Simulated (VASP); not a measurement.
Input of a VASP 6.6.1 run:

The input POSCAR:

```
Si
1.0
    2.3337473762      0.0000000000      0.0000000000
   -1.1668736881      2.0210845138      0.0000000000
    0.0000000000      0.0000000000      3.9485452996
Si
2
Direct
    0.3333333333      0.6666666667      0.2500000000
    0.6666666667      0.3333333333      0.7500000000
```

INCAR.step1

```
SYSTEM = Si
ALGO = Normal
EDIFF = 1E-4
ENCUT = 600
GGA = PE
ISMEAR = 0
LASPH = .True.
LCHARG = .False.
LREAL = .False.
LWAVE = .True.
NELM = 60
PREC = Accurate
SIGMA = 0.05
```

The input INCAR.step2:

```
SYSTEM = Si
ALGO = Normal
EDIFF = 1E-6
EDIFFG = -0.01
ENCUT = 600
IBRION = 2
ISIF = 4
ISMEAR = 0
ISTART = 1
LASPH = .True.
LCHARG = .False.
LMIXTAU = .True.
LREAL = .False.
LWAVE = .False.
METAGGA = R2SCAN
NELM = 60
NSW = 60
PREC = Accurate
SIGMA = 0.05
```

Contents of KPOINTS:

```
k-points
0
Gamma
  22 22 12
  0 0 0
```

Potentials or basis: VASP PAW PBE potentials, release 64 (Si).

The run is started by

```bash
$ cat potpaw_PBE.64/Si/POTCAR > POTCAR
$ cp INCAR.step1 INCAR
$ mpirun -np 1 vasp_std > vasp.out
$ cp INCAR.step2 INCAR
$ mpirun -np 1 vasp_std > vasp.out
```

Predict the band gap on the k mesh.

zero (bands 4 and 5 overlap by 16.72 eV).

Final structure:
```
Si
1.0
     2.33375    0.00000    0.00000
    -1.16687    2.02108    0.00000
     0.00000    0.00000    3.94855
Si
2
Direct
  0.33333 0.66667 0.25000
  0.66667 0.33333 0.75000
```

Time and hardware: the r2SCAN cell relaxation behind this (2 atoms in its input) took 3.9 min of wall time on one MPI rank of Intel Xeon 8259CL. The host was shared with other jobs, which can slow a run.
